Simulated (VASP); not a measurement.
A run of VASP 6.6.1 is set up as follows.

File INCAR:

```
PREC = Accurate
ENCUT = 500
EDIFF = 1E-6
ISMEAR = 0
SIGMA = 0.01
LREAL = False
LASPH = True
NELM = 120
ALGO = Normal
ISIF = 2
LWAVE = False
LCHARG = False
GGA = CA
NBANDS = 16
GGA_COMPAT = False
```

The input KPOINTS:

```
Automatic mesh
0
Gamma
  10 10 10
```

POSCAR

```
CdTe
1.0
    0.0000000000      3.2045940873      3.2045940873
    3.2045940873      0.0000000000      3.2045940873
    3.2045940873      3.2045940873      0.0000000000
Cd Te
1 1
Direct
    0.0000000000      0.0000000000      0.0000000000
    0.7500000000      0.7500000000      0.7500000000
```

Potentials or basis: VASP PAW LDA potentials, release 64 (Cd, Te).

Launch:

```console
$ cat potpaw_LDA.64/Cd/POTCAR potpaw_LDA.64/Te/POTCAR > POTCAR
$ mpirun -np 1 vasp_std > vasp.out
```

What does it give for the pressure?

0.3 GPa.

Estimate the band gap on the k mesh.

0.66 eV.

Caveat: semilocal functionals underestimate gaps, and a narrow one can read as zero; spin-orbit coupling is left out, which moves the levels of the heavy elements.

Run time: the LDA single point behind this (2 atoms in its input) needed 44 s of wall time on one MPI rank of Intel Xeon 8481C. The host was shared, so the time is rough.
